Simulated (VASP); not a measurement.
# Cr in VASP: a series of runs

The runs below take Cr through single point, with PBEsol.

All numbers are computed with VASP 6.6.1; they aren't measurements. Logs are shortened: lines on timing, memory, paths and dates and some standing lists are left out, and cuts for length are marked.

## Step 1: The cell of the first run

It takes space group Im-3m (No. 229, cubic). The conventional cell has a = 2.740 Å, b = 2.740 Å, c = 2.740 Å, α = 90.00°, β = 90.00°, γ = 90.00°. Within 3.1 Å of Cr (site symmetry m-3m) lie 14 Cr at 2.37 to 2.74 Å.

## Step 2: Single point, PBEsol (strain -0.050 along x and y, -0.050 along z)

Contents of INCAR:

```
SYSTEM = Cr
  ALGO = Fast
  EDIFF = 1E-7
  ENCUT = 520
  GGA = PS
  ISIF = 2
  ISMEAR = 0
  LASPH = .TRUE.
  LCHARG = .FALSE.
  LREAL = .FALSE.
  LWAVE = .FALSE.
  NBANDS = 12
  NELM = 80
  PREC = Accurate
  SIGMA = 0.15
```

Contents of KPOINTS:

```
k-points
0
G
  24 24 24
  0 0 0
```

Contents of POSCAR:

```
Cr
1.0
   -1.3698525000      1.3698525000      1.3698525000
    1.3698525000     -1.3698525000      1.3698525000
    1.3698525000      1.3698525000     -1.3698525000
Cr
1
Direct
    0.0000000000      0.0000000000      0.0000000000
```

Potentials or basis: VASP PAW PBE potentials, release 64 (Cr_pv).

Command:

```console
cat potpaw_PBE.64/Cr_pv/POTCAR > POTCAR
mpirun -np 1 vasp_std > vasp.out
```

OUTCAR:

```text
SYSTEM = Cr
   EDIFF = 1E-7
   ENCUT = 520
   GGA = PS
   ISIF = 2
   ISMEAR = 0
   LASPH = .TRUE.
   LREAL = .FALSE.
   NELM = 80
   PREC = Accurate

 ion  position               nearest neighbor table
   1  0.000  0.000  0.000-

  LATTYP: Found a body centered cubic cell.
 ALAT       =     2.7397050000

  Lattice vectors:

 A1 = (  -1.3698525000,   1.3698525000,   1.3698525000)
 A2 = (   1.3698525000,  -1.3698525000,   1.3698525000)
 A3 = (   1.3698525000,   1.3698525000,  -1.3698525000)

Analysis of symmetry for initial positions (statically):
=====================================================================
 Subroutine PRICEL returns:
 Original cell was already a primitive cell.

 Routine SETGRP: Setting up the symmetry group for a
 body centered cubic supercell.

 Subroutine GETGRP returns: Found 48 space group operations
[... 9 lines left out ...]

 Routine SETGRP: Setting up the symmetry group for a
 body centered cubic supercell.

 Subroutine GETGRP returns: Found 48 space group operations
[... 11 lines left out ...]
                                     Primitive cell

  volume of cell :      10.2821

  direct lattice vectors                    reciprocal lattice vectors
    -1.369852500  1.369852500  1.369852500     0.000000000  0.365002801  0.365002801
     1.369852500 -1.369852500  1.369852500     0.365002801  0.000000000  0.365002801
     1.369852500  1.369852500 -1.369852500     0.365002801  0.365002801  0.000000000

  length of vectors
     2.372654129  2.372654129  2.372654129     0.516191912  0.516191912  0.516191912

  position of ions in fractional coordinates (direct lattice)
     0.000000000  0.000000000  0.000000000

  ion indices of the primitive-cell ions
   primitive index   ion index
                 1           1

----------------------------------------------------------------------------------------

 KPOINTS: k-points

Automatic generation of k-mesh.
 Grid dimensions read from file:
 generate k-points for:   24   24   24

 Generating k-lattice:

  Cartesian coordinates                     Fractional coordinates (reciprocal lattice)
     0.000000000  0.015208450  0.015208450     0.041666667  0.000000000  0.000000000
     0.015208450  0.000000000  0.015208450     0.000000000  0.041666667  0.000000000
     0.015208450  0.015208450  0.000000000     0.000000000  0.000000000  0.041666667

  Length of vectors
     0.021507996  0.021507996  0.021507996

  Shift w.r.t. Gamma in fractional coordinates (k-lattice)
     0.000000000  0.000000000  0.000000000

 Subroutine IBZKPT returns following result:
 ===========================================

 Found    413 irreducible k-points:

 Following reciprocal coordinates:
            Coordinates               Weight
  0.000000  0.000000  0.000000      1.000000
  0.041667  0.000000  0.000000     12.000000
  0.083333  0.000000  0.000000     12.000000
  0.125000  0.000000  0.000000     12.000000
  0.166667  0.000000  0.000000     12.000000
  0.208333  0.000000  0.000000     12.000000
[... 16 lines left out ...]
  0.416667  0.041667  0.000000     48.000000
  0.458333  0.041667  0.000000     48.000000
 [... further k-points ...]
   k-points           NKPTS =    413   k-points in BZ     NKDIM =    413   number of bands    NBANDS=     12
   number of dos      NEDOS =    301   number of ions     NIONS =      1
   total plane-waves  NPLWV =   5832
   dimension x,y,z NGX =    18 NGY =   18 NGZ =   18
   dimension x,y,z NGXF=    36 NGYF=   36 NGZF=   36
   ions per type =               1
   NGX,Y,Z   is equivalent  to a cutoff of  12.61, 12.61, 12.61 a.u.
   NGXF,Y,Z  is equivalent  to a cutoff of  25.22, 25.22, 25.22 a.u.
 SYSTEM =  Cr
   PREC   = accura    normal or accurate (medium, high low for compatibility)
   ISTART =      0    job   : 0-new  1-cont  2-samecut
   ICHARG =      2    charge: 1-file 2-atom 10-const
   ISPIN  =      1    spin polarized calculation?
   LNONCOLLINEAR =      F non collinear calculations
   LSORBIT =      F    spin-orbit coupling
   LASPH  =      T    aspherical Exc in radial PAW
   ENCUT  =  520.0 eV  38.22 Ry    6.18 a.u.   4.41  4.41  4.41*2*pi/ulx,y,z
   NELM   =     80;   NELMIN=  2; NELMDL= -5     # of ELM steps
   EDIFF  = 0.1E-06   stopping-criterion for ELM
   LREAL  =      F    real-space projection
   EDIFFG = 0.1E-05   stopping-criterion for IOM
   NSW    =      0    number of steps for IOM
   IBRION =     -1    ionic relax: 0-MD 1-quasi-New 2-CG
   NFREE  =      0    steps in history (QN), initial steepest desc. (CG)
   ISIF   =      2    stress and relaxation
   ISYM   =      2    0-nonsym 1-usesym 2-fastsym
   POTIM  = 0.5000    time-step for ionic-motion
   TEBEG  =    0.0;   TEEND  =   0.0 temperature during run
   PSTRESS=    0.0 pullay stress
   NELECT =      12.0000    total number of electrons
   NUPDOWN=      -1.0000    fix difference up-down
   EMIN   =  10.00;   EMAX   =-10.00  energy-range for DOS
   EFERMI =   0.00;   METHOD = LEGACY
   ISMEAR =     0;   SIGMA  =   0.15  broadening in eV -4-tet -1-fermi 0-gaus
   EFERMI_NEDOS =   21; number of points for ismear=-14 and -15
   IALGO  =     68    algorithm
   IMIX   =      4    mixing-type and parameters
     AMIX     =   0.40;   BMIX     =  1.00
     AMIX_MAG =   1.60;   BMIX_MAG =  1.00
  volume/ion in A,a.u.               =      10.28        69.39
  Fermi-wavevector in a.u.,A,eV,Ry     =   1.723620  3.257169 40.421069  2.970865
  Thomas-Fermi vector in A             =   2.799462
   LORBIT       =      0    0 simple, 1 ext, 2 COOP (PROOUT), +10 PAW based schemes
   GGA     = PS    functional components
   LHFCALC =     F    Hartree Fock is set to
   AEXX    =    0.0000 exact exchange contribution
   IVDW    =     0    specifies the selected vdW correction
   LEPSILON=     F    determine dielectric tensor
   LRPA    =     F    only Hartree local field effects (RPA)
 non-spin polarized calculation
 RMM-DIIS sequential band-by-band and
 Gauss-broadening in eV      SIGMA  =   0.15
  energy-cutoff  :      520.00
  volume of cell :       10.28
 maximum number of plane-waves:       286
 NGX is ok and might be reduce to    18
   NGX =  9   NGY =  9   NGZ =  9

 number of electron      11.9999994 magnetization

 Free energy of the ion-electron system (eV)
  ---------------------------------------------------
  ext. energy  EPLUGINS =         0.00000000
  ---------------------------------------------------
  free energy    TOTEN  =       -10.18174607 eV

  energy without entropy =      -10.17493939  energy(sigma->0) =      -10.17834273

 E-fermi :  12.6070     XC(G=0): -14.5313

 val. band max:       12.5993268294   @ k =  -0.3333   0.3333   0.2083
 cond. band min:      12.6211668550   @ k =  -0.2917   0.3333   0.2500
 fundamental gap:      0.0218400256
 Fermi energy:        12.6069755155

 k-point     1 :       0.0000    0.0000    0.0000
  band No.  band energies     occupation
      1     -29.8315      2.00000
      2     -29.8315      2.00000
      3     -29.8315      2.00000
      4       4.2938      2.00000
      5      11.4957      2.00000
      6      11.4957      2.00000
      7      11.4957      2.00000
      8      13.8565      0.00000
      9      13.8565      0.00000
     10      19.7389      0.00000
     11      35.7531      0.00000
     12      35.7531      0.00000

 k-point     2 :       0.0417    0.0000    0.0000
  band No.  band energies     occupation
      1     -29.8557      2.00000
      2     -29.8387      2.00000
      3     -29.8318      2.00000
      4       4.3794      2.00000
      5      11.4598      2.00000
      6      11.4903      2.00000
      7      11.5569      2.00000
      8      13.8140      0.00000
      9      13.8588      0.00000
     10      19.7389      0.00000
     11      35.6189      0.00000
     12      35.7488      0.00000

 k-point     3 :       0.0833    0.0000    0.0000
  band No.  band energies     occupation
      1     -29.9261      2.00000
      2     -29.8597      2.00000
      3     -29.8324      2.00000
      4       4.6314      2.00000
      5      11.3558      2.00000
      6      11.4680      2.00000
      7      11.7383      2.00000
      8      13.7034      0.00000
      9      13.8665      0.00000
     10      19.7388      0.00000
     11      35.2092      0.00000
     12      35.6966      0.00000

 k-point     4 :       0.1250    0.0000    0.0000
  band No.  band energies     occupation
      1     -30.0372      2.00000
      2     -29.8928      2.00000
      3     -29.8335      2.00000
      4       5.0344      2.00000
      5      11.1937      2.00000
      6      11.4138      2.00000
      7      12.0332      2.00000
      8      13.5697      0.00000
      9      13.8816      0.00000
     10      19.7389      0.00000
     11      34.5209      0.00000
     12      35.5077      0.00000

 k-point     5 :       0.1667    0.0000    0.0000
  band No.  band energies     occupation
      1     -30.1801      2.00000
      2     -29.9358      2.00000
      3     -29.8348      2.00000
      4       5.5597      2.00000
      5      10.9885      2.00000
      6      11.3185      2.00000
      7      12.4300      1.90470
      8      13.4691      0.00000
      9      13.9064      0.00000
     10      19.7389      0.00000
     11      33.5528      0.00000
     12      35.0882      0.00000

 k-point     6 :       0.2083    0.0000    0.0000
  band No.  band energies     occupation
      1     -30.3443      2.00000
      2     -29.9856      2.00000
      3     -29.8363      2.00000
      4       6.1585      2.00000
      5      10.7575      2.00000
      6      11.2075      2.00000
      7      12.9121      0.00402
      8      13.4394      0.00000
      9      13.9429      0.00000
     10      19.7388      0.00000
     11      32.3314      0.00000
     12      34.4365      0.00000

 k-point     7 :       0.2500    0.0000    0.0000
  band No.  band energies     occupation
      1     -30.5177      2.00000
      2     -30.0387      2.00000
      3     -29.8380      2.00000
      4       6.7510      2.00000
      5      10.5182      2.00000
      6      11.1630      2.00000
      7      13.4566      0.00000
      8      13.4831      0.00000
      9      13.9916      0.00000
     10      19.7387      0.00000
     11      30.9191      0.00000
     12      33.6437      0.00000

 k-point     8 :       0.2917    0.0000    0.0000
  band No.  band energies     occupation
      1     -30.6885      2.00000
      2     -30.0915      2.00000
      3     -29.8397      2.00000
      4       7.2259      2.00000
      5      10.2873      2.00000
      6      11.3093      2.00000
      7      13.5787      0.00000
      8      14.0345      0.00000
      9      14.0506      0.00000
     10      19.7387      0.00000
     11      29.4002      0.00000
     12      32.8207      0.00000
[... 166 lines left out ...]
 k-point    20 :       0.2917    0.0417    0.0000
  band No.  band energies     occupation
      1     -30.7701      2.00000
      2     -30.1193      2.00000
      3     -29.8495      2.00000
      4       7.4440      2.00000
      5      10.1841      2.00000
      6      11.3896      2.00000
      7      13.5964      0.00000
      8      14.1274      0.00000
      9      14.4253      0.00000
     10      19.7387      0.00000
     11      28.6458      0.00000
     12      32.3341      0.00000

 k-point    21 :       0.3333    0.0417   -0.0000
  band No.  band energies     occupation
      1     -30.9131      2.00000
      2     -30.1664      2.00000
      3     -29.8511      2.00000
      4       7.6078      2.00000
      5       9.9939      2.00000
      6      11.9106      2.00000
      7      13.7286      0.00000
      8      14.2026      0.00000
      9      14.9982      0.00000
     10      19.7385      0.00000
     11      27.1389      0.00000
     12      31.6365      0.00000

 k-point    22 :       0.3750    0.0417    0.0000
  band No.  band energies     occupation
      1     -31.0285      2.00000
      2     -30.2047      2.00000
      3     -29.8524      2.00000
      4       7.6231      2.00000
      5       9.8428      2.00000
      6      12.5676      1.28941
      7      13.8432      0.00000
      8      14.2959      0.00000
      9      15.5089      0.00000
     10      19.7383      0.00000
     11      25.7707      0.00000
     12      31.0744      0.00000

 k-point    23 :       0.4167    0.0417    0.0000
  band No.  band energies     occupation
      1     -31.1094      2.00000
      2     -30.2317      2.00000
      3     -29.8534      2.00000
      4       7.5833      2.00000
      5       9.7380      2.00000
      6      13.1604      0.00000
      7      13.9026      0.00000
      8      14.4250      0.00000
      9      15.9061      0.00000
     10      19.7380      0.00000
     11      24.6828      0.00000
     12      30.6813      0.00000

 k-point    24 :       0.4583    0.0417    0.0000
  band No.  band energies     occupation
      1     -31.1510      2.00000
      2     -30.2456      2.00000
      3     -29.8539      2.00000
      4       7.5499      2.00000
      5       9.6844      2.00000
      6      13.5162      0.00000
      7      13.8941      0.00000
      8      14.5483      0.00000
      9      16.1315      0.00000
     10      19.7378      0.00000
     11      24.0589      0.00000
     12      30.4793      0.00000

 [... further k-points ...]
[... 5 lines left out ...]
  --------------------------------------------------------------------------------------
  -------------------------------------------------------------------------------------
  Total        1.6940770      1.6940770      1.6940770     -0.0000000     -0.0000000      0.0000000
  in kB      263.9747076    263.9747076    263.9747076     -0.0000000     -0.0000000      0.0000000
  external PRESSURE =     263.9747076 kB  Pullay stress =       0.0000000 kB

 VOLUME and BASIS-vectors are now :
 -----------------------------------------------------------------------------
  energy-cutoff  :      520.00
  volume of cell :       10.28
      direct lattice vectors                 reciprocal lattice vectors
    -1.369852500  1.369852500  1.369852500     0.000000000  0.365002801  0.365002801
     1.369852500 -1.369852500  1.369852500     0.365002801  0.000000000  0.365002801
     1.369852500  1.369852500 -1.369852500     0.365002801  0.365002801  0.000000000

 POSITION                                       TOTAL-FORCE (eV/Angst)
 -----------------------------------------------------------------------------------
      0.00000      0.00000      0.00000        -0.000000     -0.000000     -0.000000
 -----------------------------------------------------------------------------------
    total drift:                               -0.000000      0.000000      0.000000

  FREE ENERGIE OF THE ION-ELECTRON SYSTEM (eV)
  ---------------------------------------------------
  free  energy   TOTEN  =       -10.1817460724 eV

  energy  without entropy=      -10.1749393931  energy(sigma->0) =      -10.17834273
```

Run time: 64 s. Hardware: 1 thread of Intel Xeon Platinum 8375C at 2.90GHz (Ice Lake), shared host; peak memory 0.15 GiB.

Results:

```yaml
Free_energy: -10.1817 eV
Pressure: 26.4 GPa
Band_gap_on_the_k_mesh: zero (band 6 reaches 15.47 eV, above the bottom of band 7 at 11.50 eV)
```

Caveat: the cell differs from its parent crystal (strain -0.050 along x and y, -0.050 along z); the PAW data sets were made with another functional, which shifts forces and pressure a little; the run has no spin polarisation.

## Step 3: Single point, PBEsol (strain -0.025 along x and y, -0.025 along z)

Contents of INCAR:

```
SYSTEM = Cr
PREC     = Accurate       ! precision mode
ENCUT    = 520            ! plane-wave cutoff, eV
EDIFF    = 1E-6           ! SCF threshold, eV
ISMEAR   = 0              ! smearing method
SIGMA    = 0.15           ! smearing width, eV
LREAL    = .FALSE.        ! projectors in reciprocal space
LASPH    = .TRUE.         ! aspherical terms in the spheres
NELM     = 80             ! most SCF steps
ALGO     = Normal         ! electronic algorithm
ISIF     = 2              ! what is computed and relaxed
LWAVE    = .FALSE.        ! write WAVECAR
LCHARG   = .FALSE.        ! write CHGCAR
GGA      = PS             ! functional
NBANDS   = 12             ! bands
```

Contents of KPOINTS:

```
Automatic mesh
0
G
  24 24 24
  0 0 0
```

Contents of POSCAR:

```
Cr
1.0
   -1.4059012500      1.4059012500      1.4059012500
    1.4059012500     -1.4059012500      1.4059012500
    1.4059012500      1.4059012500     -1.4059012500
Cr
1
Direct
    0.0000000000      0.0000000000      0.0000000000
```

Potentials or basis: VASP PAW PBE potentials, release 64 (Cr_pv).

Command:

```console
cat potpaw_PBE.64/Cr_pv/POTCAR > POTCAR
mpirun -np 1 vasp_std > vasp.out
```

It took 46 s on 1 thread of Intel Xeon Platinum 8375C at 2.90GHz (Ice Lake), shared host; peak memory 0.16 GiB.

It converged, with:

```yaml
Free_energy: -10.2470 eV
Pressure: 0.2 GPa
Band_gap_on_the_k_mesh: zero (band 6 reaches 13.98 eV, above the bottom of band 7 at 10.42 eV)
```

Levels at points of the mesh, in eV from the Fermi level:
| k point | band 4 | band 5 | band 6 | band 7 | band 8 | band 9 |
| --- | --- | --- | --- | --- | --- | --- |
| (0.00, 0.00, 0.00) | -8.04 | -0.98 | -0.98 | -0.98 | 1.15 | 1.15 |
| (0.50, 0.00, 0.00) | -4.67 | -2.62 | 1.17 | 1.19 | 1.52 | 3.00 |
| (0.50, 0.50, 0.50) | -4.61 | -4.61 | 2.58 | 2.58 | 2.58 | 7.09 |

Caveat: the cell differs from its parent crystal (strain -0.025 along x and y, -0.025 along z); the PAW data sets were made with another functional, which shifts forces and pressure a little; the run has no spin polarisation.

(Part 1 of 2 ends here.)
